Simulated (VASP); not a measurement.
# Zr3AlN3 (P1) in VASP: relaxation of cell and atoms with PBE

Aim: the relaxation of cell and atoms of Zr3AlN3 with PBE.

Program: VASP 6.6.1. These are calculated values, not measurements. Logs are shortened: lines on timing, memory, paths and dates and some standing lists are left out, and cuts for length are marked.

### Step 1. The cell of the first run

The typed cell holds 7 atoms: a = 3.177 Å, b = 3.227 Å, c = 10.538 Å, α = 91.18°, β = 88.63°, γ = 119.32°.

### Step 2. Relaxation of cell and atoms, PBE

The input, INCAR:

```
SYSTEM = Zr3AlN3
  PREC = Accurate
  ENCUT = 600
  EDIFF = 1E-7
  ISMEAR = 0
  SIGMA = 0.2
  LREAL = .FALSE.
  LASPH = .TRUE.
  NELM = 120
  ALGO = Normal
  ISIF = 3
  LWAVE = .FALSE.
  LCHARG = .FALSE.
  GGA = PE
  IBRION = 2
  NSW = 80
  EDIFFG = -0.025
  GGA_COMPAT = .FALSE.
  NELMIN = 4
```

The input, KPOINTS:

```
regular mesh
0
G
  6 6 2
  0 0 0
```

The input, POSCAR:

```
Zr3AlN3
1.0
    3.1765490493      0.0046738673      0.0380989696
   -1.5842268368      2.8115546084     -0.0333011489
    0.1256084050     -0.0542550810     10.5368158562
Zr Al N
3 1 3
Direct
    0.3112468231      0.6542186496      0.7484243173
    0.6962256700      0.4039897725      0.4971031769
    0.3390467640      0.6599741427      0.2468935307
   -0.0173133603      0.9967063429      0.9858641690
    0.6624421125      0.2804864309      0.8842206809
    0.0266702318     -0.0011019906      0.6405732786
   -0.0183182412      0.0057266520      0.3769208465
```

Potentials or basis: VASP PAW PBE potentials, release 64 (Zr_sv, Al, N).

Started as:

```sh
$ cat potpaw_PBE.64/Zr_sv/POTCAR potpaw_PBE.64/Al/POTCAR potpaw_PBE.64/N/POTCAR > POTCAR
$ mpirun -np 1 vasp_std > vasp.out
```

OUTCAR:

```text
SYSTEM = Zr3AlN3
   PREC = Accurate
   ENCUT = 600
   EDIFF = 1E-7
   ISMEAR = 0
   LREAL = .FALSE.
   LASPH = .TRUE.
   NELM = 120
   ISIF = 3
   GGA = PE
   IBRION = 2
   NSW = 80
   EDIFFG = -0.025
   NELMIN = 4

 ion  position               nearest neighbor table
   1  0.311  0.654  0.748-   6 2.11   6 2.16   5 2.26   6 2.27   5 2.29   5 2.49   4 3.08   4 3.13
                             4 3.14   2 3.14   2 3.18   2 3.40
   2  0.696  0.404  0.497-   7 2.13   6 2.25   7 2.26   7 2.37   6 2.39   6 2.57   1 3.14   3 3.16
                             3 3.17   1 3.18   3 3.35   1 3.40
   3  0.339  0.660  0.247-   7 2.26   7 2.31   7 2.35   2 3.16   2 3.17   4 3.26   4 3.31   2 3.35
                             4 3.39
   4  0.983  0.997  0.986-   5 2.01   5 2.15   5 2.27   1 3.08   1 3.13   1 3.14   3 3.26   3 3.31
                             3 3.39
   5  0.662  0.280  0.884-   4 2.01   4 2.15   1 2.26   4 2.27   1 2.29   1 2.49
   6  0.027  0.999  0.641-   1 2.11   1 2.16   2 2.25   1 2.27   2 2.39   2 2.57
   7  0.982  0.006  0.377-   2 2.13   2 2.26   3 2.26   3 2.31   3 2.35   2 2.37

  LATTYP: Found a triclinic cell.
 ALAT       =     3.1767809555
 B/A-ratio  =     1.0183960409
 C/A-ratio  =     3.3171012833
 COS(alpha) =     0.0028677891
 COS(beta)  =     0.0239033944
 COS(gamma) =     0.4934459936

  Lattice vectors:

 A1 = (   3.1765490493,   0.0046738673,   0.0380989696)
 A2 = (   1.5923222125,   2.8162284757,   0.0047978207)
 A3 = (   0.1256084050,  -0.0542550810,  10.5368158562)

Analysis of symmetry for initial positions (statically):
=====================================================================
 Subroutine PRICEL returns:
 Original cell was already a primitive cell.

 Routine SETGRP: Setting up the symmetry group for a
 triclinic supercell.

 Subroutine GETGRP returns: Found  1 space group operations
 (whereof  1 operations were pure point group operations)
 out of a pool of  2 trial point group operations.

The static configuration has the point symmetry C_1 .

Analysis of symmetry for dynamics (positions and initial velocities):
=====================================================================
 Subroutine PRICEL returns:
 Original cell was already a primitive cell.

 Routine SETGRP: Setting up the symmetry group for a
 triclinic supercell.

 Subroutine GETGRP returns: Found  1 space group operations
 (whereof  1 operations were pure point group operations)
 out of a pool of  2 trial point group operations.

The dynamic configuration has the point symmetry C_1 .

 Subroutine INISYM returns: Found  1 space group operations
 (whereof  1 operations are pure point group operations),
 and found     1 'primitive' translations

----------------------------------------------------------------------------------------

                                     Primitive cell

  volume of cell :      94.1668

  direct lattice vectors                    reciprocal lattice vectors
     3.176549049  0.004673867  0.038098970     0.314580312  0.177222977 -0.002837545
    -1.584226837  2.811554608 -0.033301149    -0.000544934  0.355389809  0.001836433
     0.125608405 -0.054255081 10.536815856    -0.001139180  0.000482392  0.094921395

  length of vectors
     3.176780955  3.227339919 10.537704184     0.361077288  0.355394972  0.094929457

  position of ions in fractional coordinates (direct lattice)
     0.311246823  0.654218650  0.748424317
     0.696225670  0.403989772  0.497103177
     0.339046764  0.659974143  0.246893531
     0.982686640  0.996706343  0.985864169
     0.662442113  0.280486431  0.884220681
     0.026670232  0.998898009  0.640573279
     0.981681759  0.005726652  0.376920846

  ion indices of the primitive-cell ions
   primitive index   ion index
                 1           1
                 2           2
                 3           3
                 4           4
                 5           5
                 6           6
                 7           7

----------------------------------------------------------------------------------------

 KPOINTS: regular mesh

Automatic generation of k-mesh.
 Grid dimensions read from file:
 generate k-points for:    6    6    2

 Generating k-lattice:

  Cartesian coordinates                     Fractional coordinates (reciprocal lattice)
     0.052430052  0.029537163 -0.000472924     0.166666667  0.000000000  0.000000000
    -0.000090822  0.059231635  0.000306072    -0.000000000  0.166666667 -0.000000000
    -0.000569590  0.000241196  0.047460698     0.000000000  0.000000000  0.500000000

  Length of vectors
     0.060179548  0.059232495  0.047464728

  Shift w.r.t. Gamma in fractional coordinates (k-lattice)
     0.000000000  0.000000000  0.000000000

 Subroutine IBZKPT returns following result:
 ===========================================

 Found     40 irreducible k-points:

 Following reciprocal coordinates:
            Coordinates               Weight
  0.000000  0.000000  0.000000      1.000000
  0.166667 -0.000000  0.000000      2.000000
  0.333333 -0.000000 -0.000000      2.000000
  0.500000 -0.000000 -0.000000      1.000000
  0.000000  0.166667  0.000000      2.000000
  0.166667  0.166667 -0.000000      2.000000
[... 16 lines left out ...]
  0.333333 -0.000000  0.500000      2.000000
  0.500000 -0.000000  0.500000      1.000000
 [... further k-points ...]
   k-points           NKPTS =     40   k-points in BZ     NKDIM =     40   number of bands    NBANDS=     32
   number of dos      NEDOS =    301   number of ions     NIONS =      7
   total plane-waves  NPLWV =  65856
   dimension x,y,z NGX =    28 NGY =   28 NGZ =   84
   dimension x,y,z NGXF=    56 NGYF=   56 NGZF=  168
   ions per type =               3   1   3
   NGX,Y,Z   is equivalent  to a cutoff of  14.65, 14.42, 13.25 a.u.
   NGXF,Y,Z  is equivalent  to a cutoff of  29.31, 28.85, 26.50 a.u.
 SYSTEM =  Zr3AlN3
   PREC   = accura    normal or accurate (medium, high low for compatibility)
   ISTART =      0    job   : 0-new  1-cont  2-samecut
   ICHARG =      2    charge: 1-file 2-atom 10-const
   ISPIN  =      1    spin polarized calculation?
   LNONCOLLINEAR =      F non collinear calculations
   LSORBIT =      F    spin-orbit coupling
   LASPH  =      T    aspherical Exc in radial PAW
   ENCUT  =  600.0 eV  44.10 Ry    6.64 a.u.   6.34  6.45 21.05*2*pi/ulx,y,z
   NELM   =    120;   NELMIN=  4; NELMDL= -5     # of ELM steps
   EDIFF  = 0.1E-06   stopping-criterion for ELM
   LREAL  =      F    real-space projection
   EDIFFG = -.3E-01   stopping-criterion for IOM
   NSW    =     80    number of steps for IOM
   IBRION =      2    ionic relax: 0-MD 1-quasi-New 2-CG
   NFREE  =      1    steps in history (QN), initial steepest desc. (CG)
   ISIF   =      3    stress and relaxation
   ISYM   =      2    0-nonsym 1-usesym 2-fastsym
   POTIM  = 0.5000    time-step for ionic-motion
   TEBEG  =    0.0;   TEEND  =   0.0 temperature during run
   PSTRESS=    0.0 pullay stress
   NELECT =      54.0000    total number of electrons
   NUPDOWN=      -1.0000    fix difference up-down
   EMIN   =  10.00;   EMAX   =-10.00  energy-range for DOS
   EFERMI =   0.00;   METHOD = LEGACY
   ISMEAR =     0;   SIGMA  =   0.20  broadening in eV -4-tet -1-fermi 0-gaus
   EFERMI_NEDOS =   21; number of points for ismear=-14 and -15
   IALGO  =     38    algorithm
   IMIX   =      4    mixing-type and parameters
     AMIX     =   0.40;   BMIX     =  1.00
     AMIX_MAG =   1.60;   BMIX_MAG =  1.00
  volume/ion in A,a.u.               =      13.45        90.78
  Fermi-wavevector in a.u.,A,eV,Ry     =   1.360108  2.570232 25.169340  1.849894
  Thomas-Fermi vector in A             =   2.486799
   LORBIT       =      0    0 simple, 1 ext, 2 COOP (PROOUT), +10 PAW based schemes
   GGA     = PE    functional components
   LHFCALC =     F    Hartree Fock is set to
   AEXX    =    0.0000 exact exchange contribution
   IVDW    =     0    specifies the selected vdW correction
   LEPSILON=     F    determine dielectric tensor
   LRPA    =     F    only Hartree local field effects (RPA)
 conjugate gradient relaxation of ions
 non-spin polarized calculation
 Gauss-broadening in eV      SIGMA  =   0.20
  energy-cutoff  :      600.00
  volume of cell :       94.17
 maximum number of plane-waves:      3172
 NGX is ok and might be reduce to    28

--------------------------------------- Ionic step        1  -------------------------------------------

 number of electron      53.9999998 magnetization

 Free energy of the ion-electron system (eV)
  ---------------------------------------------------
  ext. energy  EPLUGINS =         0.00000000
  ---------------------------------------------------
  free energy    TOTEN  =       -62.84458929 eV

  energy without entropy =      -62.76872333  energy(sigma->0) =      -62.80665631

------------------------ aborting loop because EDIFF is reached ----------------------------------------

  FORCE on cell =-STRESS in cart. coord.  units (eV):
  Direction    XX          YY          ZZ          XY          YZ          ZX
  --------------------------------------------------------------------------------------
  -------------------------------------------------------------------------------------
  Total        0.7082142     -1.5878576      2.1448274     -0.9575196      1.3145265     -0.5387101
  in kB       12.0497294    -27.0161983     36.4926196    -16.2914738     22.3656765     -9.1657462
  external PRESSURE =       7.1753836 kB  Pullay stress =       0.0000000 kB
[... 104 lines left out ...]
  FREE ENERGIE OF THE ION-ELECTRON SYSTEM (eV)
  ---------------------------------------------------
  free  energy   TOTEN  =       -63.3242217104 eV

  energy  without entropy=      -63.2485961421  energy(sigma->0) =      -63.28640893

[... ionic steps 4 to 12 ...]

--------------------------------------- Ionic step       13  -------------------------------------------

 number of electron      54.0000001 magnetization

------------------------ aborting loop because EDIFF is reached ----------------------------------------

  FORCE on cell =-STRESS in cart. coord.  units (eV):
  Direction    XX          YY          ZZ          XY          YZ          ZX
  --------------------------------------------------------------------------------------
  -------------------------------------------------------------------------------------
  Total       -0.0304576      0.0431507      0.0171068      0.0150634     -0.0358518     -0.0382514
  in kB       -0.5344460      0.7571753      0.3001765      0.2643207     -0.6290991     -0.6712052
  external PRESSURE =       0.1743019 kB  Pullay stress =       0.0000000 kB
[... 67 lines left out ...]
  energy  without entropy=      -63.4477052670  energy(sigma->0) =      -63.48629491

--------------------------------------- Ionic step       15  -------------------------------------------

 number of electron      54.0000002 magnetization

 Free energy of the ion-electron system (eV)
  ---------------------------------------------------
  ext. energy  EPLUGINS =         0.00000000
  ---------------------------------------------------
  free energy    TOTEN  =       -63.52497233 eV

  energy without entropy =      -63.44766268  energy(sigma->0) =      -63.48631750

 E-fermi :  10.6389     XC(G=0): -11.9121

 val. band max:       10.6015952287   @ k =   0.1667   0.3333   0.5000
 cond. band min:      10.6472182986   @ k =  -0.1667   0.3333   0.5000
 fundamental gap:      0.0456230699
 Fermi energy:        10.6389473858

 k-point     1 :       0.0000    0.0000    0.0000
  band No.  band energies     occupation
      1     -38.9794      2.00000
      2     -38.6099      2.00000
      3     -38.2177      2.00000
      4     -17.4551      2.00000
      5     -16.9048      2.00000
      6     -16.6439      2.00000
[... 829 lines left out ...]
     31      13.8916      0.00000
     32      14.2643      0.00000

 [... further k-points ...]

------------------------ aborting loop because EDIFF is reached ----------------------------------------

  FORCE on cell =-STRESS in cart. coord.  units (eV):
  Direction    XX          YY          ZZ          XY          YZ          ZX
  --------------------------------------------------------------------------------------
  -------------------------------------------------------------------------------------
  Total       -0.0262307     -0.1356485     -0.0879533     -0.0424535     -0.0351396      0.0167089
  in kB       -0.4600077     -2.3788670     -1.5424370     -0.7445074     -0.6162435      0.2930243
  external PRESSURE =      -1.4604372 kB  Pullay stress =       0.0000000 kB
[... 22 lines left out ...]
  FREE ENERGIE OF THE ION-ELECTRON SYSTEM (eV)
  ---------------------------------------------------
  free  energy   TOTEN  =       -63.5249723322 eV

  energy  without entropy=      -63.4476626766  energy(sigma->0) =      -63.48631750

 reached required accuracy - stopping structural energy minimisation
```

Wall time 42 min (1 thread of Oxide Virtual Turin-like, shared host); peak memory 0.3 GiB.

Results:

* Free energy: -63.5250 eV
* Relaxed volume: 13.05 Å³/atom
* Relaxed cell: a = 3.168 Å, b = 3.173 Å, c = 10.486 Å, α = 89.22°, β = 90.06°, γ = 119.90°
* Space group after relaxing (to 0.1 Å): Cm (No. 8)
* Energy gained by relaxing: 97.2 meV/atom
* Ionic steps: 15
* Pressure after relaxing: -0.1 GPa
* Largest force after relaxing: 0.025 eV/Å
* Band gap on the k mesh: zero (bands 27 and 28 overlap by 0.84 eV)

Forces on the atoms (eV/Å):
```
Zr  -0.008  0.004  0.004
Zr  -0.007 -0.007  0.002
Zr   0.007 -0.015  0.006
Al   0.011  0.022 -0.005
N    0.005  0.011 -0.005
N   -0.004  0.008 -0.007
N   -0.004 -0.024  0.007
```

Stress tensor (GPa, compression positive):
```
-0.05 -0.07  0.03
-0.07 -0.24 -0.06
 0.03 -0.06 -0.15
```

Step by step:
| step | energy change (eV) | largest force (eV/Å) | pressure (GPa) | volume (Å³) |
| --- | --- | --- | --- | --- |
| 1 | 0.0000 | 1.9187 | 0.72 | 94.17 |
| 2 | -0.4524 | 0.7159 | -4.47 | 94.96 |
| 3 | -0.4796 | 0.6519 | -5.50 | 95.20 |
| 4 | -0.5364 | 0.7601 | 7.15 | 88.88 |
| 5 | -0.5876 | 0.6074 | 1.59 | 91.35 |
| 6 | -0.6537 | 0.3302 | 0.47 | 91.37 |
| 7 | -0.6556 | 0.3713 | 0.31 | 91.37 |
| 8 | -0.6744 | 0.1980 | -0.71 | 91.72 |
| 9 | -0.6755 | 0.1607 | -1.00 | 91.82 |
| 10 | -0.6765 | 0.1312 | 1.33 | 90.77 |
| 11 | -0.6784 | 0.1161 | 0.27 | 91.24 |
| 12 | -0.6799 | 0.0535 | 0.07 | 91.29 |
| 13 | -0.6800 | 0.0474 | 0.02 | 91.31 |
| 14 | -0.6803 | 0.0257 | -0.07 | 91.33 |
| 15 | -0.6804 | 0.0247 | -0.15 | 91.36 |

Final structure:
```yaml
crystal:
  lattice:
    - [3.16776, 0.00192, -0.00141]
    - [-1.58323, 2.74973, 0.02117]
    - [-0.00673, 0.07921, 10.48543]
  atoms:
    - { symbol: Zr, position: [0.32898, 0.65537, 0.75523] }
    - { symbol: Zr, position: [0.67037, 0.33989, 0.49661] }
    - { symbol: Zr, position: [0.34165, 0.68610, 0.23856] }
    - { symbol: Al, position: [0.99438, 0.99180, 0.99938] }
    - { symbol: N, position: [0.65843, 0.31535, 0.89390] }
    - { symbol: N, position: [0.99937, 0.99697, 0.63216] }
    - { symbol: N, position: [0.00682, 0.01452, 0.36416] }
```

Caveat: the k points lie up to 0.38 Å⁻¹ apart in the final cell, too coarse for converged energies and pressures of a metal.

The gap in the log of VASP goes by the Fermi energy; the results here count the filled bands.